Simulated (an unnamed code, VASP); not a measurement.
# One calculation of FeCo3, two programs

```
Fe Co
1.0
     3.60023    0.00000    0.00000
     0.00000    3.60023    0.00000
     0.00000    0.00000    3.60023
Fe Co
1 3
Cartesian
  0.0000 0.0000 0.0000
  1.8001 1.8001 0.0000
  1.8001 0.0000 1.8001
  0.0000 1.8001 1.8001
```

Alike in both runs: task single point; functional PBEsol; k mesh 12 × 12 × 12; occupations gaussian, width 0.1 eV; collinear spin.

```csv
,VASP,unnamed code
version,VASP 6.6.1,unnamed code
potentials or method,"VASP PAW PBE potentials, release 64 (Fe, Co)","scalar-relativistic, plane waves, PAW"
plane-wave cutoff (eV),520,420
valence electrons in the cell,35,67
```

The unnamed code gave:

| Quantity | Value |
| --- | --- |
| gap on the k mesh at the Fermi level (eV) | none |
| pressure (GPa) | -17.2 |
| net moment per atom (μB) | 1.91 |
| size of the moment on the site where the two differ most (μB) | 1.72 |

Problem. Estimate VASP's values.

Solution. gap on the k mesh at the Fermi level (eV): none; pressure (GPa): -17.5; net moment per atom (μB): 1.90; size of the moment on the site where the two differ most (μB): 1.67.

VASP's potentials were made for PBE, not for PBEsol. Site moments also hang on the region over which each program counts them. A gap of «none» marks a metal or a gap that the smearing closes. VASP's potentials hold 35 valence electrons a cell and the unnamed code's 67, so a difference there can come from the potentials and not from the codes.

Run times:

|  | VASP | unnamed code |
| --- | --- | --- |
| wall time | not given | 26 s |
| run on | 1 core | 1 thread |
| processor | AMD EPYC 9R45 (Zen 5) | AMD EPYC 7R13 (Zen 3) |
| launch command | `mpirun -np 1 vasp_std > vasp.out` | `dft run input.yaml --threads 1 --pin off --max-ram 2560MiB --backend cpu --events-out ev --progress --plain --runs-dir out` |

Each time is that of a single run on a shared host, so it is rough. A run may also have computed things that aren't shown. The unnamed code was a development build.
